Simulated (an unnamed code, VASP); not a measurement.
Al3In2N5 in VASP and in the unnamed code

```
Al In N
1.0
    -1.52875    2.64788    0.00000
    -3.05751    0.00000    0.00000
    -1.52875    0.88263   12.66360
Al In N
3 2 5
Direct
  0.00000 0.00000 0.00000
  0.80261 0.80261 0.59216
  0.19739 0.19739 0.40784
  0.59866 0.59866 0.20401
  0.40134 0.40134 0.79599
  0.89321 0.89321 0.32036
  0.30406 0.30406 0.08783
  0.69594 0.69594 0.91217
  0.10679 0.10679 0.67964
  0.50000 0.50000 0.50000
```

Alike in both runs: task single point; functional PBE; k mesh 6 × 6 × 6; occupations gaussian, width 0.1 eV; no spin polarisation.

```csv
,VASP,unnamed code
version,VASP 6.6.1,unnamed code
potentials or method,"VASP PAW PBE potentials, release 64 (Al, In_d, N)","scalar-relativistic, plane waves, PAW"
plane-wave cutoff (eV),600,420
valence electrons in the cell,60,60
```

```tsv
	VASP	unnamed code	unnamed code less VASP
gap on the k mesh at the Fermi level (eV)	2.12	2.11	-0.005
least direct gap on the mesh (eV)	2.12	2.11	-0.005
pressure (GPa)	-0.1	0.0	+0.11
traceless stress, the component that is largest in VASP (GPa)	-0.02	-0.07	-0.047
rms of the force components (eV/Å)	0.011	0.002	-0.0094
```

Atom by atom the forces differ by 0.009 eV/Å (rms over components).

Cost of the runs:

- unnamed code: 4.3 s of wall time on 4 threads of an Intel Xeon at 2.5 GHz (Skylake/Cascade Lake), started by `dft run input.yaml --threads 4 --pin off --max-ram 8192MiB --backend cpu --events-out ev --progress --plain --runs-dir out`.

Each run was timed once on a host shared with other jobs, which can slow it. A run may also have computed things that aren't shown. The unnamed code was a development build.
